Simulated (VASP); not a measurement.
# TaVN2 (P4/mmm) in VASP: further runs, part 2 of 2

VASP 6.6.1. Earlier steps stand in the parts before.

### Step 3. Relaxation of cell and atoms, revPBE, collinear spin, ferromagnetic start

Contents of INCAR:

```
SYSTEM = TaVN2
ALGO = Normal
EDIFF = 1E-6
EDIFFG = -0.01
ENCUT = 600
GGA = RE
IBRION = 2
ISIF = 3
ISMEAR = -1
ISPIN = 2
LASPH = .True.
LCHARG = .False.
LMAXMIX = 4
LORBIT = 11
LREAL = .False.
LWAVE = .False.
MAGMOM = 0 2 0 0
NELM = 150
NSW = 60
PREC = Accurate
SIGMA = 0.05
```

Contents of KPOINTS:

```
k-points
0
Gamma
  9 9 6
  0 0 0
```

Contents of POSCAR:

```
TaVN2
1.0
    3.0498670000      0.0000000000      0.0000000000
    0.0000000000      3.0498670000      0.0000000000
    0.0000000000      0.0000000000      4.2960620000
Ta V N
1 1 2
Direct
    0.0000000000      0.0000000000      0.0000000000
    0.5000000000      0.5000000000      0.5000000000
    0.5000000000      0.5000000000      0.0000000000
    0.0000000000      0.0000000000      0.5000000000
```

Potentials or basis: VASP PAW PBE potentials, release 64 (Ta_pv, V_sv, N).

Started as:

```console
$ cat potpaw_PBE.64/Ta_pv/POTCAR potpaw_PBE.64/V_sv/POTCAR potpaw_PBE.64/N/POTCAR > POTCAR
$ mpirun -np 1 vasp_std > vasp.out
```

Run time: 4 min. Hardware: 1 thread of AMD EPYC 9R14 (Zen 4), shared host; peak memory 0.23 GiB.

Results (log left out):

| Item | Value |
| --- | --- |
| Free energy | -39.6166 eV |
| Relaxed volume | 10.13 Å³/atom |
| Relaxed cell | a = 3.064 Å, b = 3.064 Å, c = 4.316 Å, α = 90.00°, β = 90.00°, γ = 90.00° |
| Space group after relaxing (to 0.1 Å) | P4/mmm (No. 123) |
| Energy gained by relaxing | 1.7 meV/atom |
| Ionic steps | 3 |
| Pressure after relaxing | 0.0 GPa |
| Net moment | 1.29 μB per cell |
| Site moments | Ta -0.07; V +1.23; N +0.02 μB |
| Valence electrons inside the program's atomic spheres | Ta 8.91; V 11.53; N 3.77, 3.73 |

Step by step:
| step | energy change (eV) | largest force (eV/Å) | pressure (GPa) | volume (Å³) |
| --- | --- | --- | --- | --- |
| 1 | 0.0000 | 0.0000 | 3.91 | 39.96 |
| 2 | 0.0092 | 0.0000 | -5.64 | 41.39 |
| 3 | -0.0066 | 0.0000 | -0.02 | 40.51 |

Final structure:
```yaml
crystal:
  lattice:
    - [3.06375, 0.00000, 0.00000]
    - [0.00000, 3.06375, 0.00000]
    - [0.00000, 0.00000, 4.31587]
  atoms:
    - { symbol: Ta, position: [0.00000, 0.00000, 0.00000] }
    - { symbol: V, position: [0.50000, 0.50000, 0.50000] }
    - { symbol: N, position: [0.50000, 0.50000, 0.00000] }
    - { symbol: N, position: [0.00000, 0.00000, 0.50000] }
```

Levels at points of the mesh, in eV from the Fermi level:
Spin up:
```
           k point  band 14  band 15  band 16  band 17  band 18  band 19  band 20  band 21
(0.00, 0.00, 0.00)    -2.87    -2.84    -2.84    -1.86    -1.86    -1.74    -0.42    -0.21
(0.00, 0.00, 0.50)    -4.05    -4.05    -3.95    -2.77    -0.21     0.04     0.04     1.31
```
Spin down:
```
           k point  band 14  band 15  band 16  band 17  band 18  band 19  band 20  band 21
(0.00, 0.00, 0.00)    -2.83    -2.83    -2.79    -1.06    -1.06    -0.97     0.18     0.27
(0.00, 0.00, 0.50)    -4.06    -4.06    -3.96    -1.86     0.54     1.29     1.50     1.50
```

Caveat: the PAW data sets were made with another functional, which shifts forces and pressure a little; spin-orbit coupling is left out, which moves the levels of the heavy elements. With open d or f shells a metallic result of revPBE can be an artefact of self-interaction; +U or a hybrid may open a gap.

### Step 4. Single point, PBE

Contents of INCAR:

```
ALGO = Normal
EDIFF = 1E-6
ENCUT = 520
GGA = PE
ISIF = 2
ISMEAR = -1
LASPH = True
LCHARG = False
LREAL = False
LWAVE = False
NBANDS = 25
NELM = 80
PREC = Accurate
SIGMA = 0.05
```

Contents of KPOINTS:

```
k-points
0
Gamma
  9 9 6
```

POSCAR is that of step 3.

Started as:

```console
$ cat potpaw_PBE.64/Ta_pv/POTCAR potpaw_PBE.64/V_sv/POTCAR potpaw_PBE.64/N/POTCAR > POTCAR
$ mpirun -np 1 vasp_std > vasp.out
```

It took 60 s on 1 thread of Intel Xeon 8259CL, shared host; peak memory 0.19 GiB.

Results (log left out):

- Free energy: -41.2301 eV
- Pressure: -2.4 GPa
- Band gap on the k mesh: zero (bands 17 and 18 overlap by 2.15 eV)

Stress tensor (GPa, compression positive):
```
-1.60  0.00  0.00
 0.00 -1.60  0.00
 0.00  0.00 -4.11
```

Levels at points of the mesh, in eV from the Fermi level:
| k point | band 15 | band 16 | band 17 | band 18 | band 19 | band 20 |
| --- | --- | --- | --- | --- | --- | --- |
| (0.00, 0.00, 0.00) | -2.86 | -2.86 | -1.53 | -1.53 | -1.46 | -0.22 |
| (0.00, 0.00, 0.50) | -4.09 | -3.96 | -2.46 | 0.03 | 0.59 | 0.59 |

Caveat: spin-orbit coupling is left out, which moves the levels of the heavy elements; the run has no spin polarisation.

### Step 5. Single point, PBE, collinear spin, ferromagnetic start

Contents of INCAR:

```
  PREC = Accurate
  ENCUT = 520
  EDIFF = 1E-7
  ISMEAR = -1
  SIGMA = 0.05
  LREAL = F
  LASPH = T
  NELM = 150
  ALGO = Normal
  ISIF = 2
  LWAVE = F
  LCHARG = F
  ISPIN = 2
  MAGMOM = 0 2 0 0
  LORBIT = 11
  LMAXMIX = 4
  GGA = PE
  NBANDS = 29
```

Contents of KPOINTS:

```
Automatic mesh
0
Gamma
  9 9 6
```

POSCAR is that of step 4.

Started as:

```console
$ cat potpaw_PBE.64/Ta_pv/POTCAR potpaw_PBE.64/V_sv/POTCAR potpaw_PBE.64/N/POTCAR > POTCAR
$ mpirun -np 1 vasp_std > vasp.out
```

It took 3.6 min on 1 thread of Intel Xeon 8259CL, shared host; peak memory 0.24 GiB.

The run converged. Its results:

```yaml
Free_energy: -41.2668 eV
Pressure: -0.1 GPa
Net_moment: 1.14 μB per cell
Site_moments: Ta -0.06; V +1.09; N +0.02 μB
Valence_electrons_inside_the_program's_atomic_spheres: Ta 8.94; V 11.55; N 3.78, 3.74
```

Stress tensor (GPa, compression positive):
```
 0.00  0.00  0.00
 0.00  0.00  0.00
 0.00  0.00 -0.19
```

Levels at points of the mesh, in eV from the Fermi level:
Spin up:
```tsv
k point	band 14	band 15	band 16	band 17	band 18	band 19	band 20	band 21
(0.00, 0.00, 0.00)	-2.90	-2.88	-2.88	-1.86	-1.86	-1.74	-0.44	-0.23
(0.00, 0.00, 0.50)	-4.11	-4.11	-4.01	-2.78	-0.22	0.10	0.10	1.34
```
Spin down:
```
           k point  band 15  band 16  band 17  band 18  band 19  band 20
(0.00, 0.00, 0.00)    -2.86    -2.82    -1.15    -1.15    -1.11     0.10
(0.00, 0.00, 0.50)    -4.11    -4.02    -2.04     0.44     1.32     1.36
```

Caveat: spin-orbit coupling is left out, which moves the levels of the heavy elements.

### Step 6. Single point, PBE, collinear spin, ferromagnetic start

Contents of INCAR:

```
SYSTEM = TaVN2
  PREC = Accurate
  ENCUT = 520
  EDIFF = 1E-6
  ISMEAR = -1
  SIGMA = 0.05
  LREAL = .False.
  LASPH = .True.
  NELM = 150
  ALGO = Normal
  ISIF = 2
  LWAVE = .False.
  LCHARG = .False.
  ISPIN = 2
  MAGMOM = 0 1.46 0 0
  LORBIT = 11
  LMAXMIX = 4
  GGA = PE
  NBANDS = 29
```

Contents of KPOINTS:

```
regular mesh
0
Gamma
  9 9 6
  0 0 0
```

POSCAR is that of step 5.

Potentials or basis: VASP PAW PBE potentials, release 64 (Ta_pv, V_sv, N).

Started as:

```console
$ cat potpaw_PBE.64/Ta_pv/POTCAR potpaw_PBE.64/V_sv/POTCAR potpaw_PBE.64/N/POTCAR > POTCAR
$ mpirun -np 1 vasp_std > vasp.out
```

Wall time 3.4 min (1 thread of Intel Xeon 8259CL, shared host); peak memory 0.24 GiB.

Results (log left out):

| Property | Result |
| --- | --- |
| Free energy | -41.2668 eV |
| Pressure | -0.1 GPa |
| Net moment | 1.14 μB per cell |
| Site moments | Ta -0.06; V +1.09; N +0.02 μB |
| Valence electrons inside the program's atomic spheres | Ta 8.94; V 11.55; N 3.78, 3.74 |

Stress tensor (GPa, compression positive):
```
 0.01  0.00  0.00
 0.00  0.01  0.00
 0.00  0.00 -0.19
```

Levels at points of the mesh, in eV from the Fermi level:
Spin up:
| k point | band 15 | band 16 | band 17 | band 18 | band 19 | band 20 |
| --- | --- | --- | --- | --- | --- | --- |
| (0.00, 0.00, 0.00) | -2.88 | -2.88 | -1.86 | -1.86 | -1.74 | -0.44 |
| (0.00, 0.00, 0.50) | -4.11 | -4.01 | -2.78 | -0.22 | 0.10 | 0.10 |
Spin down:
| k point | band 14 | band 15 | band 16 | band 17 | band 18 | band 19 | band 20 | band 21 |
| --- | --- | --- | --- | --- | --- | --- | --- | --- |
| (0.00, 0.00, 0.00) | -2.86 | -2.86 | -2.82 | -1.15 | -1.15 | -1.11 | 0.10 | 0.19 |
| (0.00, 0.00, 0.50) | -4.11 | -4.11 | -4.02 | -2.04 | 0.44 | 1.32 | 1.36 | 1.36 |

Caveat: spin-orbit coupling is left out, which moves the levels of the heavy elements. With open d or f shells a metallic result of PBE can be an artefact of self-interaction; +U or a hybrid may open a gap.

### Step 7. The runs side by side

| task | level | potentials or basis | spin | cell | cutoff (eV) | gap on the mesh (eV) | pressure (GPa) | moment (μB) | relaxed volume (Å³/atom) |
| --- | --- | --- | --- | --- | --- | --- | --- | --- | --- |
| relaxation of cell and atoms | LDA | VASP PAW LDA potentials, release 64 (Ta_pv, V_sv, N) | collinear, ferromagnetic start | relaxed | 600 | none | 0.0 | 0.00 | 9.45 |
| relaxation of cell and atoms | revPBE | VASP PAW PBE potentials, release 64 (Ta_pv, V_sv, N) | collinear, ferromagnetic start | relaxed | 600 | none | 0.0 | 1.29 | 10.13 |
| single point | PBE | VASP PAW PBE potentials, release 64 (Ta_pv, V_sv, N) | off | as given | 520 | none | -2.4 | - | - |
| single point | PBE | VASP PAW PBE potentials, release 64 (Ta_pv, V_sv, N) | collinear, ferromagnetic start | as given | 520 | none | -0.1 | 1.14 | - |

Alike in all rows: k mesh 9 × 9 × 6; smearing fermi-dirac 0.05 eV.

Caveats: spin-orbit coupling is left out, which moves the levels of the heavy elements; the moments typed at the start vanished in this run (at least some runs); the PAW data sets were made with another functional, which shifts forces and pressure a little (at least some runs).

Total energies depend on the potentials used, so only differences within one code and one set of settings carry meaning.
